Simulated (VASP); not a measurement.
Write the native input for VASP 6.6.1 that does the following.

```yaml
Task: relaxation of cell and atoms
Functional: PBE
Potentials_or_basis: VASP PAW PBE potentials, release 64 (Ta_pv, C)
Cutoff: 600 eV
k_mesh: 6 × 6 × 4
Occupations: gaussian, width 0.1 eV
Spin: no spin polarisation
Dipole_correction: no
Further_INCAR_settings: ALGO = Normal; EDIFF = 1e-06; IBRION = 2; EDIFFG = -0.04; NSW = 90; ISIF = 3
```

The structure of Ta2C lies in POSCAR:

```
Ta2C
1.0
    3.7360993608      0.0000000000      0.0000000000
    0.0000000000      3.7360993608      0.0000000000
    0.0000000000      0.0000000000      5.7005463944
Ta C
4 2
Direct
    0.0000000000      0.0000000000      0.0000000000
    0.5000000000      0.5000000000      0.0000000000
    0.0000000000      0.5000000000      0.2700000000
    0.5000000000      0.0000000000      0.7300000000
    0.0000000000      0.5000000000      0.7000000000
    0.5000000000      0.0000000000      0.3000000000
```

The input as run:

INCAR

```
PREC = Accurate
ENCUT = 600
EDIFF = 1E-6
ISMEAR = 0
SIGMA = 0.1
LREAL = False
LASPH = True
NELM = 100
ALGO = Normal
ISIF = 3
LWAVE = False
LCHARG = False
GGA = PE
IBRION = 2
NSW = 90
EDIFFG = -0.04
```

KPOINTS

```
Automatic mesh
0
Gamma
  6 6 4
```

Potentials or basis: VASP PAW PBE potentials, release 64 (Ta_pv, C).

Command:

```console
$ cat potpaw_PBE.64/Ta_pv/POTCAR potpaw_PBE.64/C/POTCAR > POTCAR
$ mpirun -np 1 vasp_std > vasp.out
```

Results of the run:

- Relaxed volume: 13.54 Å³/atom
- Relaxed cell: a = 3.532 Å, b = 3.532 Å, c = 6.515 Å, α = 90.00°, β = 90.00°, γ = 90.00°
- Space group after relaxing (to 0.05 Å): P4/nmm (No. 129)
- Energy gained by relaxing: 1796.8 meV/atom
- Ionic steps: 17
- Pressure after relaxing: 0.2 GPa
- Largest force after relaxing: 0.010 eV/Å
- Band gap on the k mesh: zero (band 26 reaches 7.54 eV, above the bottom of band 27 at 6.46 eV)

Caveat: spin-orbit coupling is left out, which moves the levels of the heavy elements.

Wall time 15 min on 1 thread of Intel(R) Xeon(R) Platinum 8488C (Sapphire Rapids) (shared host), peak memory 0.25 GiB.
